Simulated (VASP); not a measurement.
# Ag (Fm-3m) in VASP: notebook

The runs below take Ag through single point, with PBE.

Program: VASP 6.6.1. These are calculated values, not measurements. Logs are shortened: lines on timing, memory, paths and dates and some standing lists are left out, and cuts for length are marked.

## Step 1: The cell of the first run

The structure is cubic, space group Fm-3m (No. 225). The conventional cell has a = 4.085 Å, b = 4.085 Å, c = 4.085 Å, α = 90.00°, β = 90.00°, γ = 90.00°. Within 3.8 Å of Ag (site symmetry m-3m) lie 12 Ag at 2.89 Å.

## Step 2: Single point, PBE

INCAR reads:

```
SYSTEM = Ag
PREC = Accurate
ENCUT = 500
EDIFF = 1E-6
ISMEAR = 0
SIGMA = 0.1
LREAL = .False.
LASPH = .True.
NELM = 120
ALGO = Normal
ISIF = 2
LWAVE = .False.
LCHARG = .True.
GGA = PE
LELF = .True.
LVHAR = .True.
NBANDS = 12
GGA_COMPAT = .False.
```

KPOINTS reads:

```
regular mesh
0
Gamma
  28 28 28
  0 0 0
```

POSCAR reads:

```
Ag
1.0
    0.0000000000      2.0427500000      2.0427500000
    2.0427500000      0.0000000000      2.0427500000
    2.0427500000      2.0427500000      0.0000000000
Ag
1
Direct
    0.0000000000      0.0000000000      0.0000000000
```

Potentials or basis: VASP PAW PBE potentials, release 64 (Ag).

The run is started by

```bash
> cat potpaw_PBE.64/Ag/POTCAR > POTCAR
> mpirun -np 1 vasp_std > vasp.out
```

OUTCAR:

```text
SYSTEM = Ag
   PREC = Accurate
   ENCUT = 500
   EDIFF = 1E-6
   ISMEAR = 0
   LREAL = .False.
   LASPH = .True.
   NELM = 120
   ISIF = 2
   GGA = PE

 ion  position               nearest neighbor table
   1  0.000  0.000  0.000-

  LATTYP: Found a face centered cubic cell.
 ALAT       =     4.0855000000

  Lattice vectors:

 A1 = (   0.0000000000,   2.0427500000,   2.0427500000)
 A2 = (   2.0427500000,   0.0000000000,   2.0427500000)
 A3 = (   2.0427500000,   2.0427500000,   0.0000000000)

Analysis of symmetry for initial positions (statically):
=====================================================================
 Subroutine PRICEL returns:
 Original cell was already a primitive cell.

 Routine SETGRP: Setting up the symmetry group for a
 face centered cubic supercell.

 Subroutine GETGRP returns: Found 48 space group operations
 (whereof 48 operations were pure point group operations)
 out of a pool of 48 trial point group operations.

The static configuration has the point symmetry O_h .

Analysis of symmetry for dynamics (positions and initial velocities):
=====================================================================
 Subroutine PRICEL returns:
 Original cell was already a primitive cell.

 Routine SETGRP: Setting up the symmetry group for a
 face centered cubic supercell.

 Subroutine GETGRP returns: Found 48 space group operations
 (whereof 48 operations were pure point group operations)
 out of a pool of 48 trial point group operations.

The dynamic configuration has the point symmetry O_h .

 Subroutine INISYM returns: Found 48 space group operations
 (whereof 48 operations are pure point group operations),
 and found     1 'primitive' translations

----------------------------------------------------------------------------------------

                                     Primitive cell

  volume of cell :      17.0481

  direct lattice vectors                    reciprocal lattice vectors
     0.000000000  2.042750000  2.042750000    -0.244768082  0.244768082  0.244768082
     2.042750000  0.000000000  2.042750000     0.244768082 -0.244768082  0.244768082
     2.042750000  2.042750000  0.000000000     0.244768082  0.244768082 -0.244768082

  length of vectors
     2.888884755  2.888884755  2.888884755     0.423950755  0.423950755  0.423950755

  position of ions in fractional coordinates (direct lattice)
     0.000000000  0.000000000  0.000000000

  ion indices of the primitive-cell ions
   primitive index   ion index
                 1           1

----------------------------------------------------------------------------------------

 KPOINTS: regular mesh

Automatic generation of k-mesh.
 Grid dimensions read from file:
 generate k-points for:   28   28   28

 Generating k-lattice:

  Cartesian coordinates                     Fractional coordinates (reciprocal lattice)
    -0.008741717  0.008741717  0.008741717     0.035714286  0.000000000  0.000000000
     0.008741717 -0.008741717  0.008741717     0.000000000  0.035714286  0.000000000
     0.008741717  0.008741717 -0.008741717     0.000000000  0.000000000  0.035714286

  Length of vectors
     0.015141098  0.015141098  0.015141098

  Shift w.r.t. Gamma in fractional coordinates (k-lattice)
     0.000000000  0.000000000  0.000000000

 Subroutine IBZKPT returns following result:
 ===========================================

 Found    624 irreducible k-points:

 Following reciprocal coordinates:
            Coordinates               Weight
  0.000000  0.000000  0.000000      1.000000
  0.035714  0.000000  0.000000      8.000000
  0.071429  0.000000  0.000000      8.000000
  0.107143  0.000000  0.000000      8.000000
  0.142857  0.000000  0.000000      8.000000
  0.178571  0.000000  0.000000      8.000000
[... 16 lines left out ...]
  0.285714  0.035714  0.000000     24.000000
  0.321429  0.035714  0.000000     24.000000
 [... further k-points ...]
   k-points           NKPTS =    624   k-points in BZ     NKDIM =    624   number of bands    NBANDS=     12
   number of dos      NEDOS =    301   number of ions     NIONS =      1
   total plane-waves  NPLWV =  13824
   dimension x,y,z NGX =    24 NGY =   24 NGZ =   24
   dimension x,y,z NGXF=    48 NGYF=   48 NGZF=   48
   ions per type =               1
   NGX,Y,Z   is equivalent  to a cutoff of  13.81, 13.81, 13.81 a.u.
   NGXF,Y,Z  is equivalent  to a cutoff of  27.62, 27.62, 27.62 a.u.
 SYSTEM =  Ag
   PREC   = accura    normal or accurate (medium, high low for compatibility)
   ISTART =      0    job   : 0-new  1-cont  2-samecut
   ICHARG =      2    charge: 1-file 2-atom 10-const
   ISPIN  =      1    spin polarized calculation?
   LNONCOLLINEAR =      F non collinear calculations
   LSORBIT =      F    spin-orbit coupling
   LASPH  =      T    aspherical Exc in radial PAW
   ENCUT  =  500.0 eV  36.75 Ry    6.06 a.u.   5.27  5.27  5.27*2*pi/ulx,y,z
   NELM   =    120;   NELMIN=  2; NELMDL= -5     # of ELM steps
   EDIFF  = 0.1E-05   stopping-criterion for ELM
   LREAL  =      F    real-space projection
   EDIFFG = 0.1E-04   stopping-criterion for IOM
   NSW    =      0    number of steps for IOM
   IBRION =     -1    ionic relax: 0-MD 1-quasi-New 2-CG
   NFREE  =      0    steps in history (QN), initial steepest desc. (CG)
   ISIF   =      2    stress and relaxation
   ISYM   =      2    0-nonsym 1-usesym 2-fastsym
   POTIM  = 0.5000    time-step for ionic-motion
   TEBEG  =    0.0;   TEEND  =   0.0 temperature during run
   PSTRESS=    0.0 pullay stress
   NELECT =      11.0000    total number of electrons
   NUPDOWN=      -1.0000    fix difference up-down
   EMIN   =  10.00;   EMAX   =-10.00  energy-range for DOS
   EFERMI =   0.00;   METHOD = LEGACY
   ISMEAR =     0;   SIGMA  =   0.10  broadening in eV -4-tet -1-fermi 0-gaus
   EFERMI_NEDOS =   21; number of points for ismear=-14 and -15
   IALGO  =     38    algorithm
   IMIX   =      4    mixing-type and parameters
     AMIX     =   0.40;   BMIX     =  1.00
     AMIX_MAG =   1.60;   BMIX_MAG =  1.00
  volume/ion in A,a.u.               =      17.05       115.05
  Fermi-wavevector in a.u.,A,eV,Ry     =   1.414644  2.673290 27.228221  2.001218
  Thomas-Fermi vector in A             =   2.536165
   LORBIT       =      0    0 simple, 1 ext, 2 COOP (PROOUT), +10 PAW based schemes
   GGA     = PE    functional components
   LHFCALC =     F    Hartree Fock is set to
   AEXX    =    0.0000 exact exchange contribution
   IVDW    =     0    specifies the selected vdW correction
   LEPSILON=     F    determine dielectric tensor
   LRPA    =     F    only Hartree local field effects (RPA)
 non-spin polarized calculation
 Gauss-broadening in eV      SIGMA  =   0.10
  energy-cutoff  :      500.00
  volume of cell :       17.05
 maximum number of plane-waves:       446
 NGX is ok and might be reduce to    24

 number of electron      10.9999999 magnetization

 Free energy of the ion-electron system (eV)
  ---------------------------------------------------
  ext. energy  EPLUGINS =         0.00000000
  ---------------------------------------------------
  free energy    TOTEN  =        -2.70826718 eV

  energy without entropy =       -2.70725311  energy(sigma->0) =       -2.70776015

 E-fermi :   8.5046     XC(G=0): -12.2110

 val. band max:        8.4786981493   @ k =   0.4643   0.3571   0.0357
 cond. band min:       8.5151244113   @ k =   0.5000   0.3214   0.1071
 fundamental gap:      0.0364262620
 Fermi energy:         8.5046138923

 k-point     1 :       0.0000    0.0000    0.0000
  band No.  band energies     occupation
      1       0.6632      2.00000
      2       3.6235      2.00000
      3       3.6235      2.00000
      4       3.6235      2.00000
      5       4.6574      2.00000
      6       4.6574      2.00000
      7      24.4571      0.00000
      8      28.0364      0.00000
      9      28.0364      0.00000
     10      28.0364      0.00000
     11      32.8434      0.00000
     12      33.9848      0.00000

 k-point     2 :       0.0357    0.0000    0.0000
  band No.  band energies     occupation
      1       0.7033      2.00000
      2       3.6138      2.00000
      3       3.6348      2.00000
      4       3.6348      2.00000
      5       4.6529      2.00000
      6       4.6529      2.00000
      7      24.4698      0.00000
      8      27.6519      0.00000
      9      28.0536      0.00000
     10      28.0536      0.00000
     11      33.0161      0.00000
     12      33.9383      0.00000

 k-point     3 :       0.0714    0.0000    0.0000
  band No.  band energies     occupation
      1       0.8222      2.00000
      2       3.5874      2.00000
      3       3.6671      2.00000
      4       3.6671      2.00000
      5       4.6410      2.00000
      6       4.6410      2.00000
      7      24.4735      0.00000
      8      26.7723      0.00000
      9      28.1015      0.00000
     10      28.1015      0.00000
     11      32.7688      0.00000
     12      33.7858      0.00000

 k-point     4 :       0.1071    0.0000    0.0000
  band No.  band energies     occupation
      1       1.0142      2.00000
      2       3.5522      2.00000
      3       3.7148      2.00000
      4       3.7148      2.00000
      5       4.6275      2.00000
      6       4.6275      2.00000
      7      24.2866      0.00000
      8      25.8673      0.00000
      9      28.1681      0.00000
     10      28.1681      0.00000
     11      32.1849      0.00000
     12      33.5046      0.00000

 k-point     5 :       0.1429    0.0000    0.0000
  band No.  band energies     occupation
      1       1.2670      2.00000
      2       3.5237      2.00000
      3       3.7677      2.00000
      4       3.7677      2.00000
      5       4.6224      2.00000
      6       4.6224      2.00000
      7      23.5134      0.00000
      8      25.4335      0.00000
      9      28.2327      0.00000
     10      28.2327      0.00000
     11      31.6382      0.00000
     12      33.0953      0.00000
[... 228 lines left out ...]
      1       1.7792      2.00000
      2       3.5333      2.00000
      3       3.8478      2.00000
      4       3.8484      2.00000
      5       4.6042      2.00000
      6       4.7503      2.00000
      7      21.4390      0.00000
      8      25.2128      0.00000
      9      27.3827      0.00000
     10      29.0923      0.00000
     11      30.5443      0.00000
     12      32.6024      0.00000

 k-point    22 :       0.2500    0.0357    0.0000
  band No.  band energies     occupation
      1       2.0145      2.00000
      2       3.6872      2.00000
      3       3.8495      2.00000
      4       3.8593      2.00000
      5       4.7016      2.00000
      6       4.8332      2.00000
      7      20.0633      0.00000
      8      25.0611      0.00000
      9      27.2095      0.00000
     10      29.1175      0.00000
     11      30.3351      0.00000
     12      32.2952      0.00000

 k-point    23 :       0.2857    0.0357    0.0000
  band No.  band energies     occupation
      1       2.1465      2.00000
      2       3.7861      2.00000
      3       3.8269      2.00000
      4       4.0577      2.00000
      5       4.8606      2.00000
      6       4.9432      2.00000
      7      18.6799      0.00000
      8      24.8351      0.00000
      9      26.9932      0.00000
     10      28.7447      0.00000
     11      30.5144      0.00000
     12      32.0398      0.00000

 k-point    24 :       0.3214    0.0357    0.0000
  band No.  band energies     occupation
      1       2.1844      2.00000
      2       3.7499      2.00000
      3       3.7886      2.00000
      4       4.4758      2.00000
      5       5.0675      2.00000
      6       5.1150      2.00000
      7      17.3150      0.00000
      8      24.5680      0.00000
      9      26.7495      0.00000
     10      28.1935      0.00000
     11      30.8037      0.00000
     12      31.8472      0.00000

 [... further k-points ...]

------------------------ aborting loop because EDIFF is reached ----------------------------------------

  FORCE on cell =-STRESS in cart. coord.  units (eV):
  Direction    XX          YY          ZZ          XY          YZ          ZX
  --------------------------------------------------------------------------------------
  -------------------------------------------------------------------------------------
  Total        0.4832789      0.4832789      0.4832789     -0.0000000      0.0000000      0.0000000
  in kB       45.4184968     45.4184968     45.4184968     -0.0000000      0.0000000      0.0000000
  external PRESSURE =      45.4184968 kB  Pullay stress =       0.0000000 kB

 VOLUME and BASIS-vectors are now :
 -----------------------------------------------------------------------------
  energy-cutoff  :      500.00
  volume of cell :       17.05
      direct lattice vectors                 reciprocal lattice vectors
     0.000000000  2.042750000  2.042750000    -0.244768082  0.244768082  0.244768082
     2.042750000  0.000000000  2.042750000     0.244768082 -0.244768082  0.244768082
     2.042750000  2.042750000  0.000000000     0.244768082  0.244768082 -0.244768082

 POSITION                                       TOTAL-FORCE (eV/Angst)
 -----------------------------------------------------------------------------------
      0.00000      0.00000      0.00000         0.000000      0.000000     -0.000000
 -----------------------------------------------------------------------------------
    total drift:                                0.000000      0.000000     -0.000000

  FREE ENERGIE OF THE ION-ELECTRON SYSTEM (eV)
  ---------------------------------------------------
  free  energy   TOTEN  =        -2.7082671793 eV

  energy  without entropy=       -2.7072531147  energy(sigma->0) =       -2.70776015
```

Wall time 93 s (1 thread of Intel Xeon (Emerald Rapids), shared host); peak memory 0.24 GiB.

What came out:

- Free energy: -2.7083 eV
- Pressure: 4.5 GPa
- Band gap on the k mesh: zero (an odd number of electrons rules out a gap without spin polarisation)

Levels at points of the mesh, in eV from the Fermi level:
```csv
k point,band 3,band 4,band 5,band 6,band 7,band 8,band 9,band 10
"(0.00, 0.00, 0.00)",-4.88,-4.88,-3.85,-3.85,15.95,19.53,19.53,19.53
"(0.50, 0.00, 0.00)",-4.90,-3.05,-3.05,-0.47,3.53,15.19,17.80,17.80
"(0.50, 0.50, 0.00)",-3.08,-2.84,-2.84,1.53,6.67,10.59,10.59,17.11
```

Caveat: the cell stands under pressure.

## Step 3: Single point, PBE

INCAR reads:

```
SYSTEM = Ag
ALGO     = Normal         ! electronic algorithm
EDIFF    = 1E-6           ! SCF threshold, eV
ENCUT    = 500            ! plane-wave cutoff, eV
GGA      = PE             ! functional
GGA_COMPAT= .FALSE.      
ISIF     = 2              ! what is computed and relaxed
ISMEAR   = 0              ! smearing method
LASPH    = .TRUE.         ! aspherical terms in the spheres
LCHARG   = .TRUE.         ! write CHGCAR
LELF     = .TRUE.         ! ELF
LREAL    = .FALSE.        ! projectors in reciprocal space
LVHAR    = .TRUE.       
LWAVE    = .FALSE.        ! write WAVECAR
NBANDS   = 12             ! bands
NELM     = 120            ! most SCF steps
PREC     = Accurate       ! precision mode
SIGMA    = 0.1            ! smearing width, eV
```

KPOINTS reads:

```
k-points
0
G
  12 12 12
  0 0 0
```

POSCAR is that of step 2.

Potentials or basis: VASP PAW PBE potentials, release 64 (Ag).

The run is started by

```bash
> cat potpaw_PBE.64/Ag/POTCAR > POTCAR
> mpirun -np 1 vasp_std > vasp.out
```

Run time: 13 s. Hardware: 1 thread of Intel Xeon (Emerald Rapids), shared host; peak memory 0.14 GiB.

Results (log left out):

| Quantity | Value |
| --- | --- |
| Free energy | -2.7026 eV |
| Pressure | 4.8 GPa |
| Band gap on the k mesh | zero (an odd number of electrons rules out a gap without spin polarisation) |

Levels at points of the mesh, in eV from the Fermi level:
```csv
k point,band 2,band 3,band 4,band 5,band 6,band 7,band 8,band 9,band 10,band 11
"(0.00, 0.00, 0.00)",-4.75,-4.75,-4.75,-3.72,-3.72,16.08,19.65,19.65,19.65,24.46
"(0.50, 0.00, 0.00)",-4.78,-4.78,-2.92,-2.92,-0.35,3.66,15.31,17.93,17.93,22.91
"(0.50, 0.50, 0.00)",-6.25,-2.96,-2.72,-2.72,1.66,6.80,10.72,10.72,17.24,17.31
```

Caveat: the cell stands under pressure.

The gap in the log of VASP goes by the Fermi energy; the results here count the filled bands.